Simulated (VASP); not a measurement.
Set up this calculation in VASP 6.6.1, as the native input.

* Task: single point
* Functional: PBEsol
* Potentials or basis: VASP PAW PBE potentials, release 64 (Al, Ru_pv)
* Cutoff: 520 eV
* k mesh: 15 × 15 × 15
* Occupations: fermi-dirac, width 0.1 eV
* Spin: no spin polarisation
* Dipole correction: no
* Further INCAR settings: ALGO = Normal; EDIFF = 1e-06; NBANDS = 17

The structure of Al2Ru lies in POSCAR:

```
Al2Ru
1.0
   -1.5604216200      1.5604216200      4.2218055900
    1.5604216200     -1.5604216200      4.2218055900
    1.5604216200      1.5604216200     -4.2218055900
Al Ru
2 1
Direct
    0.6592021900      0.6592021900      0.0000000000
    0.3407978100      0.3247764990     -0.0160213110
    0.0000000000      0.0000000000      0.0000000000
```

These files were run (other wordings do the same):

INCAR

```
SYSTEM = Al2Ru
ALGO = Normal
EDIFF = 1E-6
ENCUT = 520
GGA = PS
ISIF = 2
ISMEAR = -1
LASPH = .TRUE.
LCHARG = .FALSE.
LREAL = .FALSE.
LWAVE = .FALSE.
NBANDS = 17
NELM = 100
PREC = Accurate
SIGMA = 0.1
```

KPOINTS

```
k-points
0
G
  15 15 15
  0 0 0
```

Potentials or basis: VASP PAW PBE potentials, release 64 (Al, Ru_pv).

Command:

```sh
$ cat potpaw_PBE.64/Al/POTCAR potpaw_PBE.64/Ru_pv/POTCAR > POTCAR
$ mpirun -np 1 vasp_std > vasp.out
```

Results of the run:

The pressure is -0.2 GPa and the largest force is 0.388 eV/Å. The band gap on the k mesh is zero (band 10 reaches 10.63 eV, above the bottom of band 11 at 10.54 eV).

Caveat: the PAW data sets were made with another functional, which shifts forces and pressure a little.

Run time: 9.6 min on 1 thread of AMD EPYC 9R45 96-Core Processor (Zen 5) (shared host), peak memory 0.66 GiB.
